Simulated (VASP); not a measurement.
# CdSe (P6_3mc) in VASP: single point with PBEsol

Aim: the single point of CdSe with PBEsol.

All numbers are computed with VASP 6.6.1; they aren't measurements. Logs are shortened: lines on timing, memory, paths and dates and some standing lists are left out, and cuts for length are marked.

## 1. The cell of the first run

The structure is hexagonal, space group P6_3mc (No. 186). Conventional cell: a = 3.977 Å, b = 3.977 Å, c = 7.505 Å, α = 90.00°, β = 90.00°, γ = 120.00°. Cd (site symmetry 3m) has 4 Se at 2.58 Å within 3.4 Å. Se (site symmetry 3m) has 4 Cd at 2.58 Å within 3.4 Å.

## 2. Single point, PBEsol

Input file INCAR:

```
  PREC = Accurate
  ENCUT = 400
  EDIFF = 1E-6
  ISMEAR = -1
  SIGMA = 0.05
  LREAL = False
  LASPH = True
  NELM = 120
  ALGO = Normal
  ISIF = 2
  LWAVE = False
  LCHARG = True
  GGA = PS
  LELF = True
  LVHAR = True
  NBANDS = 26
  GGA_COMPAT = False
```

Input file KPOINTS:

```
regular mesh
0
Gamma
  6 6 4
```

Input file POSCAR:

```
CdSe
1.0
    3.9766082604      0.0000000000      0.0000000000
   -1.9883041302      3.4438437744      0.0000000000
    0.0000000000      0.0000000000      7.5046953964
Cd Se
2 2
Direct
    0.3333330000      0.6666670000      0.0159820000
    0.6666670000      0.3333330000      0.5159820000
    0.3333330000      0.6666670000      0.3600180000
    0.6666670000      0.3333330000      0.8600180000
```

Potentials or basis: VASP PAW PBE potentials, release 64 (Cd, Se).

The run is started by

```bash
> cat potpaw_PBE.64/Cd/POTCAR potpaw_PBE.64/Se/POTCAR > POTCAR
> mpirun -np 1 vasp_std > vasp.out
```

OUTCAR:

```text
PREC = Accurate
   ENCUT = 400
   EDIFF = 1E-6
   ISMEAR = -1
   LREAL = False
   LASPH = True
   NELM = 120
   ISIF = 2
   GGA = PS

 ion  position               nearest neighbor table
   1  0.333  0.667  0.016-   4 2.58   4 2.58   4 2.58   3 2.58
   2  0.667  0.333  0.516-   3 2.58   3 2.58   3 2.58   4 2.58
   3  0.333  0.667  0.360-   2 2.58   2 2.58   2 2.58   1 2.58
   4  0.667  0.333  0.860-   1 2.58   1 2.58   1 2.58   2 2.58

  LATTYP: Found a hexagonal cell.
 ALAT       =     3.9766082604
 C/A-ratio  =     1.8872101311

  Lattice vectors:

 A1 = (   3.9766082604,   0.0000000000,   0.0000000000)
 A2 = (  -1.9883041302,   3.4438437744,   0.0000000000)
 A3 = (   0.0000000000,   0.0000000000,   7.5046953964)

Analysis of symmetry for initial positions (statically):
=====================================================================
 Subroutine PRICEL returns:
 Original cell was already a primitive cell.

 Routine SETGRP: Setting up the symmetry group for a
 hexagonal supercell.

 Subroutine GETGRP returns: Found 12 space group operations
 (whereof  6 operations were pure point group operations)
 out of a pool of 24 trial point group operations.

The static configuration has the point symmetry C_3v.
 The point group associated with its full space group is C_6v.

Analysis of symmetry for dynamics (positions and initial velocities):
=====================================================================
 Subroutine PRICEL returns:
 Original cell was already a primitive cell.

 Routine SETGRP: Setting up the symmetry group for a
 hexagonal supercell.

 Subroutine GETGRP returns: Found 12 space group operations
 (whereof  6 operations were pure point group operations)
 out of a pool of 24 trial point group operations.

The dynamic configuration has the point symmetry C_3v.
 The point group associated with its full space group is C_6v.

 Subroutine INISYM returns: Found 12 space group operations
 (whereof  6 operations are pure point group operations),
 and found     1 'primitive' translations

----------------------------------------------------------------------------------------

                                     Primitive cell

  volume of cell :     102.7754

[... 83 lines left out ...]
   LNONCOLLINEAR =      F non collinear calculations
   LSORBIT =      F    spin-orbit coupling
   LASPH  =      T    aspherical Exc in radial PAW
   ENCUT  =  400.0 eV  29.40 Ry    5.42 a.u.   6.48  6.48 12.24*2*pi/ulx,y,z
   NELM   =    120;   NELMIN=  2; NELMDL= -5     # of ELM steps
   EDIFF  = 0.1E-05   stopping-criterion for ELM
   LREAL  =      F    real-space projection
   EDIFFG = 0.1E-04   stopping-criterion for IOM
   NSW    =      0    number of steps for IOM
   IBRION =     -1    ionic relax: 0-MD 1-quasi-New 2-CG
   NFREE  =      0    steps in history (QN), initial steepest desc. (CG)
   ISIF   =      2    stress and relaxation
   ISYM   =      2    0-nonsym 1-usesym 2-fastsym
   POTIM  = 0.5000    time-step for ionic-motion
   TEBEG  =    0.0;   TEEND  =   0.0 temperature during run
   PSTRESS=    0.0 pullay stress
   NELECT =      36.0000    total number of electrons
   NUPDOWN=      -1.0000    fix difference up-down
   EMIN   =  10.00;   EMAX   =-10.00  energy-range for DOS
   EFERMI =   0.00;   METHOD = LEGACY
   ISMEAR =    -1;   SIGMA  =   0.05  broadening in eV -4-tet -1-fermi 0-gaus
   EFERMI_NEDOS =   21; number of points for ismear=-14 and -15
   IALGO  =     38    algorithm
   IMIX   =      4    mixing-type and parameters
     AMIX     =   0.40;   BMIX     =  1.00
     AMIX_MAG =   1.60;   BMIX_MAG =  1.00
  volume/ion in A,a.u.               =      25.69       173.39
  Fermi-wavevector in a.u.,A,eV,Ry     =   1.154018  2.180778 18.119659  1.331757
  Thomas-Fermi vector in A             =   2.290658
   LORBIT       =      0    0 simple, 1 ext, 2 COOP (PROOUT), +10 PAW based schemes
   GGA     = PS    functional components
   LHFCALC =     F    Hartree Fock is set to
   AEXX    =    0.0000 exact exchange contribution
   IVDW    =     0    specifies the selected vdW correction
   LEPSILON=     F    determine dielectric tensor
   LRPA    =     F    only Hartree local field effects (RPA)
 non-spin polarized calculation
  energy-cutoff  :      400.00
  volume of cell :      102.78
 maximum number of plane-waves:      1908
 NGX is ok and might be reduce to    28

 number of electron      35.9999980 magnetization

 Free energy of the ion-electron system (eV)
  ---------------------------------------------------
  ext. energy  EPLUGINS =         0.00000000
  ---------------------------------------------------
  free energy    TOTEN  =       -11.96777948 eV

  energy without entropy =      -11.96609291  energy(sigma->0) =      -11.96693620

 E-fermi :   1.9271     XC(G=0):  -9.5516

 val. band max:        1.9097844127   @ k =   0.0000   0.0000   0.0000
 cond. band min:       3.1532596774   @ k =   0.0000   0.0000   0.2500
 fundamental gap:      1.2434752647
 Fermi energy:         1.9271157925

 k-point     1 :       0.0000    0.0000    0.0000
  band No.  band energies     occupation
      1     -11.5362      2.00000
      2     -11.1292      2.00000
      3      -6.7409      2.00000
      4      -6.6122      2.00000
      5      -6.6122      2.00000
      6      -6.5314      2.00000
[... 598 lines left out ...]
     25      10.7488      0.00000
     26      10.7488      0.00000

------------------------ aborting loop because EDIFF is reached ----------------------------------------

  FORCE on cell =-STRESS in cart. coord.  units (eV):
  Direction    XX          YY          ZZ          XY          YZ          ZX
  --------------------------------------------------------------------------------------
  -------------------------------------------------------------------------------------
  Total        4.4336655      4.4336655      0.1056862      0.0000000      0.0000000      0.0000000
  in kB       69.1168891     69.1168891      1.6475540      0.0000000      0.0000000      0.0000000
  external PRESSURE =      46.6271107 kB  Pullay stress =       0.0000000 kB

 VOLUME and BASIS-vectors are now :
 -----------------------------------------------------------------------------
  energy-cutoff  :      400.00
  volume of cell :      102.78
      direct lattice vectors                 reciprocal lattice vectors
     3.976608260  0.000000000  0.000000000     0.251470584  0.145186609  0.000000000
    -1.988304130  3.443843774  0.000000000     0.000000000  0.290373218  0.000000000
     0.000000000  0.000000000  7.504695396     0.000000000  0.000000000  0.133249912

 POSITION                                       TOTAL-FORCE (eV/Angst)
 -----------------------------------------------------------------------------------
     -0.00000      2.29590      0.11994        -0.000000      0.000000      0.016113
      1.98831      1.14795      3.87229         0.000000      0.000000      0.016113
     -0.00000      2.29590      2.70183         0.000000     -0.000000     -0.016113
      1.98831      1.14795      6.45417        -0.000000      0.000000     -0.016113
 -----------------------------------------------------------------------------------
    total drift:                               -0.001271      0.000734      0.001951

  FREE ENERGIE OF THE ION-ELECTRON SYSTEM (eV)
  ---------------------------------------------------
  free  energy   TOTEN  =       -11.9677794791 eV

  energy  without entropy=      -11.9660929144  energy(sigma->0) =      -11.96693620
```

Run time: 32 s. Hardware: 1 thread of Intel Xeon 8481C, shared host; peak memory 0.2 GiB.

What came out:

```yaml
Free_energy: -11.9678 eV
Pressure: 4.7 GPa
Largest_force: 0.016 eV/Å
Band_gap_on_the_k_mesh: 0.04 eV
```

Forces in eV/Å, atoms in the order of the input:
```
Cd   0.000  0.000  0.016
Cd   0.000  0.000  0.016
Se   0.000  0.000 -0.016
Se   0.000  0.000 -0.016
```

Stress tensor (GPa, compression positive):
```
6.91 0.00 0.00
0.00 6.91 0.00
0.00 0.00 0.16
```

Levels at points of the mesh, in eV from the valence-band top:
| k point | band 14 | band 15 | band 16 | band 17 | band 18 | band 19 | band 20 | band 21 | band 22 | band 23 |
| --- | --- | --- | --- | --- | --- | --- | --- | --- | --- | --- |
| (0.00, 0.00, 0.00) | -1.04 | -0.72 | -0.72 | 0.00 | 0.00 | 0.04 | 3.03 | 5.06 | 6.26 | 6.26 |
| (0.50, 0.00, 0.00) | -4.26 | -3.55 | -2.25 | -1.95 | -0.84 | 2.63 | 3.52 | 3.62 | 4.92 | 5.90 |
| (0.00, 0.00, 0.50) | -3.91 | -0.38 | -0.38 | -0.38 | -0.38 | 2.51 | 2.51 | 5.27 | 5.27 | 6.70 |
| (0.50, 0.00, 0.50) | -4.86 | -2.37 | -2.37 | -1.44 | -1.44 | 2.04 | 2.04 | 4.66 | 4.66 | 7.06 |

Caveat: the stress differs along the axes, from 0 to 7 GPa; the smearing spreads over this small gap; semilocal functionals underestimate gaps, and a narrow one can read as zero; the PAW data sets were made with another functional, which shifts forces and pressure a little.

The gap in the log of VASP goes by the Fermi energy; the results here count the filled bands.